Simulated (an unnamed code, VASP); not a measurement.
## Two plane-wave programs on Ba

Contents of INCAR:

```
SYSTEM = Ba
ALGO = Normal
EDIFF = 1E-6
ENCUT = 520
GGA = PE
ISIF = 2
ISMEAR = 0
LASPH = .True.
LCHARG = .False.
LREAL = .False.
LWAVE = .False.
NBANDS = 11
NELM = 100
PREC = Accurate
SIGMA = 0.1
```

Contents of KPOINTS:

```
k-points
0
Gamma
  12 12 12
  0 0 0
```

File POSCAR:

```
Ba
1.0
   -2.6337984692      2.6337984692      2.6337984692
    2.6337984692     -2.6337984692      2.6337984692
    2.6337984692      2.6337984692     -2.6337984692
Ba
1
Direct
    0.0000000000      0.0000000000      0.0000000000
```

Input for the unnamed code:

```yaml
crystal:
  lattice:
    - [-2.6337984692, 2.6337984692, 2.6337984692]
    - [2.6337984692, -2.6337984692, 2.6337984692]
    - [2.6337984692, 2.6337984692, -2.6337984692]
  atoms:
    - { symbol: Ba, position: [0.0, 0.0, 0.0] }
basis:
  ecutwfc: 420
kpoints:
  mp_grid: { grid: [12, 12, 12] }
hamiltonian:
  xc: pbe
scf:
  occupations: { method: gaussian, width: 0.1 }
output:
  forces: true
  stress: true
  eigenvalues: true
```

Alike in both runs: task single point; functional PBE; k mesh 12 × 12 × 12; occupations gaussian, width 0.1 eV; no spin polarisation.

|  | VASP | unnamed code |
| --- | --- | --- |
| version | VASP 6.6.1 | unnamed code |
| potentials or method | VASP PAW PBE potentials, release 64 (Ba_sv) | scalar-relativistic, plane waves, PAW |
| plane-wave cutoff (eV) | 520 | 420 |
| valence electrons in the cell | 10 | 10 |

```tsv
	VASP	unnamed code	unnamed code less VASP
gap on the k mesh at the Fermi level (eV)	none	none	-
pressure (GPa)	-1.0	-1.0	-0.02
```

A gap of «none» marks a metal or a gap that the smearing closes.

Neither program's run includes spin-orbit coupling.

Time and hardware:

|  | unnamed code | VASP |
| --- | --- | --- |
| wall time | 2.6 s | not given |
| run on | 1 thread | 1 core |
| processor | not recorded | Intel Xeon Platinum 8488C (Sapphire Rapids) |
| launch command | `dft run input.yaml --threads 1 --pin off --max-ram 1331MiB --backend cpu --events-out ev --progress --plain --runs-dir out` | `mpirun -np 1 vasp_std > vasp.out` |

Each run was timed once on a shared host, so it is rough. A run may also have computed things that aren't shown. The unnamed code was a development build. These times show the scale of the cost.
